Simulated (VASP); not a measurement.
ZnGaNO, 16 atoms in the cell. The typed cell holds 16 atoms: a = 6.413 Å, b = 5.554 Å, c = 5.200 Å, α = 90.00°, β = 90.00°, γ = 90.00°. 

| Quantity | Value |
| --- | --- |
| Program | VASP 6.6.1 |
| Task | single point |
| Functional | PBEsol |
| Dispersion | D4 |
| Potentials or basis | VASP PAW PBE potentials, release 64 (Zn, Ga_d, N, O) |
| Cutoff | 600 eV |
| k mesh | 2 × 2 × 2, shifted |
| Occupations | fermi-dirac, width 0.05 eV |
| Spin | no spin polarisation |
| Dipole correction | no |
| Further INCAR settings | ALGO = Normal; EDIFF = 1e-06; NBANDS = 86 |

Potentials or basis: VASP PAW PBE potentials, release 64 (Zn, Ga_d, N, O).

Launch:

```bash
$ cat potpaw_PBE.64/Zn/POTCAR potpaw_PBE.64/Ga_d/POTCAR potpaw_PBE.64/N/POTCAR potpaw_PBE.64/O/POTCAR > POTCAR
$ mpirun -np 1 vasp_std > vasp.out
```

Hardware: 1 thread of Intel Xeon 8259CL, on a shared host.

Estimate the wall time of this run.

It took 4.9 min on 1 thread of Intel Xeon 8259CL, on a shared host, peak memory 0.35 GiB. Counts: scf iterations 18, k points 4.
